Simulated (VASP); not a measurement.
Runs of VASP 6.6.1 on Mg. The structure is that of space group P6_3/mmc (No. 194), or close to it. The cells are those of the table. 

```csv
task,cell,k mesh,cutoff (eV),gap on the mesh (eV),pressure (GPa)
single point,"a = 3.254, b = 3.254, c = 10.584 Å, angles 90.0, 90.0, 120.0°, 4 atoms",13 × 13 × 4,520,none,(a)
single point,"a = 3.091, b = 3.091, c = 10.054 Å, angles 90.0, 90.0, 120.0°, 4 atoms",13 × 13 × 4,520,none,(b)
single point,"a = 3.048, b = 3.048, c = 9.912 Å, angles 90.0, 90.0, 120.0°, 4 atoms",13 × 13 × 4,520,none,3.6
single point,"a = 3.215, b = 3.215, c = 10.456 Å, angles 90.0, 90.0, 120.0°, 4 atoms",13 × 13 × 4,520,none,-2.8
single point,"a = 3.134, b = 3.134, c = 10.192 Å, angles 90.0, 90.0, 120.0°, 4 atoms",11 × 11 × 3,520,none,-0.3
relaxation of cell and atoms,"relaxed from a = 3.203, b = 3.203, c = 10.461 Å, angles 90.0, 90.0, 120.0°, 4 atoms",11 × 11 × 3,600,none,0.0
single point,"a = 3.134, b = 3.134, c = 10.192 Å, angles 90.0, 90.0, 120.0°, 4 atoms",15 × 15 × 4,520,none,-0.3
single point,"a = 3.175, b = 3.175, c = 10.326 Å, angles 90.0, 90.0, 120.0°, 4 atoms",13 × 13 × 4,520,none,-1.7
```

Alike in all rows: level LDA; potentials or basis VASP PAW LDA potentials, release 64 (Mg); no spin polarisation; smearing fermi-dirac 0.1 eV.

Task: Estimate the missing entries.

Result: (a) -3.8; (b) 1.5.

Caveats: the cell stands under tension (at least some runs); the cell stands under pressure (at least some runs).

A gap of «none» marks levels without a gap at the run's occupations.

Wall-clock times with 4 atoms in the input: LDA single point (7 runs), 16 to 39 s each; LDA cell relaxation, 25 s. They ran on one MPI rank of Intel Xeon 8481C. Launch command: `mpirun -np 1 vasp_std > vasp.out`. This isn't a like-for-like benchmark. The hosts were shared, so the times are rough.
